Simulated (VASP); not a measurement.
# Sc2Ta3O (I4/mmm) in VASP: single point with PBE

Aim: the single point of Sc2Ta3O with PBE.

Everything below comes from runs of VASP 6.6.1. Logs are shortened: lines on timing, memory, paths and dates and some standing lists are left out, and cuts for length are marked.

### Step 1. The cell of the first run

The structure is tetragonal, space group I4/mmm (No. 139). The conventional cell has a = 4.643 Å, b = 4.643 Å, c = 6.487 Å, α = 90.00°, β = 90.00°, γ = 90.00°. Sc (site symmetry mmm) has 10 Ta at 2.32 to 2.86 Å and 2 O at 2.32 Å within 3.1 Å. Within 2.1 Å of Ta (site symmetry 4mm) lie 1 Ta at 1.57 Å and 1 O at 1.67 Å. Ta (site symmetry 4/mmm) has 2 Ta at 1.57 Å within 2.1 Å. Within 2.2 Å of O (site symmetry 4/mmm) lie 2 Ta at 1.67 Å.

The cell was generated, and may not be a known phase.

### Step 2. Single point, PBE

INCAR reads:

```
PREC = Accurate ; ENCUT = 700
EDIFF = 1E-6 ; ISMEAR = 0
SIGMA = 0.1 ; LREAL = False
LASPH = True ; NELM = 120
ALGO = Normal ; ISIF = 2
LWAVE = False ; LCHARG = False
GGA = PE ; NBANDS = 42
GGA_COMPAT = False
```

KPOINTS reads:

```
Automatic mesh
0
Gamma
  6 6 6
```

POSCAR reads:

```
Sc2Ta3O
1.0
   -2.3217237500      2.3217237500      3.2435747600
    2.3217237500     -2.3217237500      3.2435747600
    2.3217237500      2.3217237500     -3.2435747600
Sc Ta O
2 3 1
Direct
    0.5000000000      0.0000000000      0.5000000000
    0.0000000000      0.5000000000      0.5000000000
    0.2422815700      0.2422815700      0.0000000000
    0.7577184300      0.7577184300      0.0000000000
    0.0000000000      0.0000000000      0.0000000000
    0.5000000000      0.5000000000      0.0000000000
```

Potentials or basis: VASP PAW PBE potentials, release 64 (Sc_sv, Ta_sv_GW, O).

Started as:

```bash
$ cat potpaw_PBE.64/Sc_sv/POTCAR potpaw_PBE.64/Ta_sv_GW/POTCAR potpaw_PBE.64/O/POTCAR > POTCAR
$ mpirun -np 1 vasp_std > vasp.out
```

OUTCAR:

```text
PREC = Accurate
   ENCUT = 700
   EDIFF = 1E-6
   ISMEAR = 0
   LREAL = False
   LASPH = True
   NELM = 120
   ISIF = 2
   GGA = PE

 ion  position               nearest neighbor table
   1  0.500  0.000  0.500-   5 2.32   6 2.32   6 2.32   5 2.32   3 2.80   3 2.80   4 2.80   4 2.80
                             3 2.86   4 2.86   3 2.86   4 2.86   2 3.24   2 3.24   2 3.28   2 3.28
   2  0.000  0.500  0.500-   5 2.32   6 2.32   5 2.32   6 2.32   3 2.80   4 2.80   3 2.80   4 2.80
                             3 2.86   4 2.86   3 2.86   4 2.86   1 3.24   1 3.24   1 3.28   1 3.28
   3  0.242  0.242  0.000-   5 1.57   6 1.67   1 2.80   2 2.80   2 2.80   1 2.80   2 2.86   1 2.86
                             1 2.86   2 2.86   4 3.14   4 3.28   4 3.28   4 3.28   4 3.28
   4  0.758  0.758  0.000-   5 1.57   6 1.67   1 2.80   2 2.80   1 2.80   2 2.80   1 2.86   2 2.86
                             1 2.86   2 2.86   3 3.14   3 3.28   3 3.28   3 3.28   3 3.28
   5  0.000  0.000  0.000-   3 1.57   4 1.57   1 2.32   2 2.32   2 2.32   1 2.32
   6  0.500  0.500  0.000-   3 1.67   4 1.67   1 2.32   2 2.32   1 2.32   2 2.32

 -----------------------------------------------------------------------------
|                                                                             |
|           W    W    AA    RRRRR   N    N  II  N    N   GGGG   !!!           |
|           W    W   A  A   R    R  NN   N  II  NN   N  G    G  !!!           |
|           W    W  A    A  R    R  N N  N  II  N N  N  G       !!!           |
|           W WW W  AAAAAA  RRRRR   N  N N  II  N  N N  G  GGG   !            |
|           WW  WW  A    A  R   R   N   NN  II  N   NN  G    G                |
|           W    W  A    A  R    R  N    N  II  N    N   GGGG   !!!           |
|                                                                             |
|     The distance between some ions is very small. Please check the          |
|     nearest-neighbor list in the OUTCAR file.                               |
|     I HOPE YOU KNOW WHAT YOU ARE DOING!                                     |
|                                                                             |
 -----------------------------------------------------------------------------

  LATTYP: Found a body centered tetragonal cell.
 ALAT       =     4.6434475000
 C/A-ratio  =     1.3970545634

  Lattice vectors:

 A1 = (  -2.3217237500,   2.3217237500,   3.2435747600)
 A2 = (   2.3217237500,  -2.3217237500,   3.2435747600)
 A3 = (   2.3217237500,   2.3217237500,  -3.2435747600)

Analysis of symmetry for initial positions (statically):
=====================================================================
 Subroutine PRICEL returns:
 Original cell was already a primitive cell.

 Routine SETGRP: Setting up the symmetry group for a
 body centered tetragonal supercell.

 Subroutine GETGRP returns: Found 16 space group operations
 (whereof 16 operations were pure point group operations)
 out of a pool of 16 trial point group operations.

The static configuration has the point symmetry D_4h.

Analysis of symmetry for dynamics (positions and initial velocities):
=====================================================================
 Subroutine PRICEL returns:
 Original cell was already a primitive cell.

 Routine SETGRP: Setting up the symmetry group for a
 body centered tetragonal supercell.

 Subroutine GETGRP returns: Found 16 space group operations
 (whereof 16 operations were pure point group operations)
 out of a pool of 16 trial point group operations.

The dynamic configuration has the point symmetry D_4h.

 Subroutine INISYM returns: Found 16 space group operations
 (whereof 16 operations are pure point group operations),
 and found     1 'primitive' translations

----------------------------------------------------------------------------------------

                                     Primitive cell

  volume of cell :      69.9367

  direct lattice vectors                    reciprocal lattice vectors
    -2.321723750  2.321723750  3.243574760     0.000000000  0.215357232  0.154150910
     2.321723750 -2.321723750  3.243574760     0.215357232  0.000000000  0.154150910
     2.321723750  2.321723750 -3.243574760     0.215357232  0.215357232  0.000000000

  length of vectors
     4.615363427  4.615363427  4.615363427     0.264841916  0.264841916  0.304561118

  position of ions in fractional coordinates (direct lattice)
     0.500000000  0.000000000  0.500000000
     0.000000000  0.500000000  0.500000000
     0.242281570  0.242281570  0.000000000
     0.757718430  0.757718430  0.000000000
     0.000000000  0.000000000  0.000000000
     0.500000000  0.500000000  0.000000000

  ion indices of the primitive-cell ions
   primitive index   ion index
                 1           1
                 2           2
                 3           3
                 4           4
                 5           5
                 6           6

----------------------------------------------------------------------------------------

 KPOINTS: Automatic mesh

Automatic generation of k-mesh.
 Grid dimensions read from file:
 generate k-points for:    6    6    6

 Generating k-lattice:

  Cartesian coordinates                     Fractional coordinates (reciprocal lattice)
     0.000000000  0.035892872  0.025691818     0.166666667  0.000000000 -0.000000000
     0.035892872  0.000000000  0.025691818     0.000000000  0.166666667 -0.000000000
     0.035892872  0.035892872  0.000000000     0.000000000  0.000000000  0.166666667

  Length of vectors
     0.044140319  0.044140319  0.050760186

  Shift w.r.t. Gamma in fractional coordinates (k-lattice)
     0.000000000  0.000000000  0.000000000

 Subroutine IBZKPT returns following result:
 ===========================================

 Found     30 irreducible k-points:

 Following reciprocal coordinates:
            Coordinates               Weight
  0.000000  0.000000  0.000000      1.000000
  0.166667  0.000000  0.000000      8.000000
  0.333333  0.000000 -0.000000      8.000000
  0.500000  0.000000 -0.000000      4.000000
  0.166667  0.166667  0.000000      8.000000
  0.333333  0.166667  0.000000     16.000000
[... 16 lines left out ...]
 -0.333333 -0.333333  0.166667      8.000000
 -0.166667 -0.333333  0.166667      8.000000
 [... further k-points ...]
   k-points           NKPTS =     30   k-points in BZ     NKDIM =     30   number of bands    NBANDS=     42
   number of dos      NEDOS =    301   number of ions     NIONS =      6
   total plane-waves  NPLWV =  64000
   dimension x,y,z NGX =    40 NGY =   40 NGZ =   40
   dimension x,y,z NGXF=    80 NGYF=   80 NGZF=   80
   ions per type =               2   3   1
   NGX,Y,Z   is equivalent  to a cutoff of  14.41, 14.41, 14.41 a.u.
   NGXF,Y,Z  is equivalent  to a cutoff of  28.82, 28.82, 28.82 a.u.
 SYSTEM =  unknown system
   PREC   = accura    normal or accurate (medium, high low for compatibility)
   ISTART =      0    job   : 0-new  1-cont  2-samecut
   ICHARG =      2    charge: 1-file 2-atom 10-const
   ISPIN  =      1    spin polarized calculation?
   LNONCOLLINEAR =      F non collinear calculations
   LSORBIT =      F    spin-orbit coupling
   LASPH  =      T    aspherical Exc in radial PAW
   ENCUT  =  700.0 eV  51.45 Ry    7.17 a.u.   9.96  9.96  9.96*2*pi/ulx,y,z
   NELM   =    120;   NELMIN=  2; NELMDL= -5     # of ELM steps
   EDIFF  = 0.1E-05   stopping-criterion for ELM
   LREAL  =      F    real-space projection
   EDIFFG = 0.1E-04   stopping-criterion for IOM
   NSW    =      0    number of steps for IOM
   IBRION =     -1    ionic relax: 0-MD 1-quasi-New 2-CG
   NFREE  =      0    steps in history (QN), initial steepest desc. (CG)
   ISIF   =      2    stress and relaxation
   ISYM   =      2    0-nonsym 1-usesym 2-fastsym
   POTIM  = 0.5000    time-step for ionic-motion
   TEBEG  =    0.0;   TEEND  =   0.0 temperature during run
   PSTRESS=    0.0 pullay stress
   NELECT =      67.0000    total number of electrons
   NUPDOWN=      -1.0000    fix difference up-down
   EMIN   =  10.00;   EMAX   =-10.00  energy-range for DOS
   EFERMI =   0.00;   METHOD = LEGACY
   ISMEAR =     0;   SIGMA  =   0.10  broadening in eV -4-tet -1-fermi 0-gaus
   EFERMI_NEDOS =   21; number of points for ismear=-14 and -15
   IALGO  =     38    algorithm
   IMIX   =      4    mixing-type and parameters
     AMIX     =   0.40;   BMIX     =  1.00
     AMIX_MAG =   1.60;   BMIX_MAG =  1.00
  volume/ion in A,a.u.               =      11.66        78.66
  Fermi-wavevector in a.u.,A,eV,Ry     =   1.613856  3.049746 35.436796  2.604531
  Thomas-Fermi vector in A             =   2.708858
   LORBIT       =      0    0 simple, 1 ext, 2 COOP (PROOUT), +10 PAW based schemes
   GGA     = PE    functional components
   LHFCALC =     F    Hartree Fock is set to
   AEXX    =    0.0000 exact exchange contribution
   IVDW    =     0    specifies the selected vdW correction
   LEPSILON=     F    determine dielectric tensor
   LRPA    =     F    only Hartree local field effects (RPA)
 non-spin polarized calculation
 Gauss-broadening in eV      SIGMA  =   0.10
  energy-cutoff  :      700.00
  volume of cell :       69.94
 maximum number of plane-waves:      2953
   NGX = 19   NGY = 19   NGZ = 19

 number of electron      67.0000001 magnetization

 Free energy of the ion-electron system (eV)
  ---------------------------------------------------
  ext. energy  EPLUGINS =         0.00000000
  ---------------------------------------------------
  free energy    TOTEN  =        -5.97279085 eV

  energy without entropy =       -5.96438581  energy(sigma->0) =       -5.96858833

 E-fermi :  13.0192     XC(G=0): -13.7832

 val. band max:       12.9713606963   @ k =   0.3333   0.1667   0.1667
 cond. band min:      13.0311907149   @ k =   0.3333   0.0000  -0.0000
 fundamental gap:      0.0598300185
 Fermi energy:        13.0191792508

 k-point     1 :       0.0000    0.0000    0.0000
  band No.  band energies     occupation
      1     -61.0537      2.00000
      2     -56.6796      2.00000
      3     -52.2274      2.00000
      4     -35.7357      2.00000
      5     -35.6688      2.00000
      6     -33.7026      2.00000
[... 34 lines left out ...]
     41      16.7810      0.00000
     42      16.8274      0.00000

 k-point     2 :       0.1667    0.0000    0.0000
  band No.  band energies     occupation
      1     -61.0522      2.00000
      2     -56.6826      2.00000
      3     -52.2254      2.00000
      4     -35.7383      2.00000
      5     -35.6776      2.00000
      6     -33.7143      2.00000
[... 34 lines left out ...]
     41      16.5486      0.00000
     42      17.0020      0.00000

 k-point     3 :       0.3333    0.0000   -0.0000
  band No.  band energies     occupation
      1     -61.0495      2.00000
      2     -56.6888      2.00000
      3     -52.2212      2.00000
      4     -35.7437      2.00000
      5     -35.6935      2.00000
      6     -33.7395      2.00000
[... 34 lines left out ...]
     41      16.6488      0.00000
     42      17.2726      0.00000

 k-point     4 :       0.5000    0.0000   -0.0000
  band No.  band energies     occupation
      1     -61.0480      2.00000
      2     -56.6917      2.00000
      3     -52.2191      2.00000
      4     -35.7470      2.00000
      5     -35.7001      2.00000
      6     -33.7530      2.00000
[... 844 lines left out ...]
     41      16.7784      0.00000
     42      16.8295      0.00000

 k-point    23 :      -0.3333   -0.3333    0.1667
  band No.  band energies     occupation
      1     -61.0475      2.00000
      2     -56.6934      2.00000
      3     -52.2201      2.00000
      4     -35.7205      2.00000
      5     -35.7042      2.00000
      6     -33.7332      2.00000
[... 34 lines left out ...]
     41      16.3456      0.00000
     42      16.5877      0.00000

 k-point    24 :      -0.1667   -0.3333    0.1667
  band No.  band energies     occupation
      1     -61.0487      2.00000
      2     -56.6918      2.00000
      3     -52.2196      2.00000
      4     -35.7286      2.00000
      5     -35.6888      2.00000
      6     -33.7490      2.00000
[... 34 lines left out ...]
     41      16.3946      0.00000
     42      16.8463      0.00000

 [... further k-points ...]
[... 5 lines left out ...]
  --------------------------------------------------------------------------------------
  -------------------------------------------------------------------------------------
  Total       36.8511719     36.8511719    393.6374582      0.0000000      0.0000000      0.0000000
  in kB      844.2224457    844.2224457   9017.8292866      0.0000000      0.0000000      0.0000000
  external PRESSURE =    3568.7580593 kB  Pullay stress =       0.0000000 kB

 VOLUME and BASIS-vectors are now :
 -----------------------------------------------------------------------------
  energy-cutoff  :      700.00
  volume of cell :       69.94
      direct lattice vectors                 reciprocal lattice vectors
    -2.321723750  2.321723750  3.243574760     0.000000000  0.215357232  0.154150910
     2.321723750 -2.321723750  3.243574760     0.215357232  0.000000000  0.154150910
     2.321723750  2.321723750 -3.243574760     0.215357232  0.215357232  0.000000000

 POSITION                                       TOTAL-FORCE (eV/Angst)
 -----------------------------------------------------------------------------------
      0.00000      2.32172      0.00000        -0.000000     -0.000000     -0.000000
      2.32172      0.00000      0.00000        -0.000000     -0.000000     -0.000000
      0.00000      0.00000      1.57172        -0.000000     -0.000000     83.691432
      0.00000      0.00000      4.91543         0.000000      0.000000    -83.691432
      0.00000      0.00000      0.00000        -0.000000     -0.000000     -0.000000
      0.00000      0.00000      3.24357        -0.000000     -0.000000     -0.000000
 -----------------------------------------------------------------------------------
    total drift:                               -0.000000      0.000000      0.000000

  FREE ENERGIE OF THE ION-ELECTRON SYSTEM (eV)
  ---------------------------------------------------
  free  energy   TOTEN  =        -5.9727908486 eV

  energy  without entropy=       -5.9643858060  energy(sigma->0) =       -5.96858833
```

Wall time 5.3 min (1 thread of Intel Xeon Platinum 8375C at 2.90GHz (Ice Lake), shared host); peak memory 0.32 GiB.

Results:

| Quantity | Value |
| --- | --- |
| Free energy | -5.9728 eV |
| Pressure | 356.9 GPa |
| Largest force | 83.691 eV/Å |
| Band gap on the k mesh | zero (an odd number of electrons rules out a gap without spin polarisation) |

Forces in eV/Å, atoms in the order of the input:
```
Sc    0.000   0.000   0.000
Sc    0.000   0.000   0.000
Ta    0.000   0.000  83.691
Ta    0.000   0.000 -83.691
Ta    0.000   0.000   0.000
O     0.000   0.000   0.000
```

Levels at points of the mesh, in eV from the Fermi level:
| k point | band 30 | band 31 | band 32 | band 33 | band 34 | band 35 | band 36 | band 37 |
| --- | --- | --- | --- | --- | --- | --- | --- | --- |
| (0.00, 0.00, 0.00) | -2.40 | -2.02 | -1.31 | -1.31 | 1.94 | 2.37 | 2.86 | 2.93 |
| (0.50, 0.00, 0.00) | -3.38 | -2.63 | -1.99 | -1.01 | -0.82 | 0.18 | 1.19 | 1.33 |
| (0.50, 0.50, 0.00) | -2.50 | -2.17 | -2.15 | 0.34 | 0.47 | 0.60 | 1.10 | 2.88 |
| (0.50, 0.50, 0.50) | -5.13 | -2.65 | -2.12 | 0.62 | 1.20 | 1.20 | 1.60 | 2.13 |

Caveat: atoms lie so close that the PAW spheres overlap strongly, which falsifies energies and pressures; the stress differs along the axes, from 84 to 902 GPa; spin-orbit coupling is left out, which moves the levels of the heavy elements; forces of over 1 eV/Å act on the atoms, so gaps and moduli don't describe the material at rest.

The gap in the log of VASP goes by the Fermi energy; the results here count the filled bands.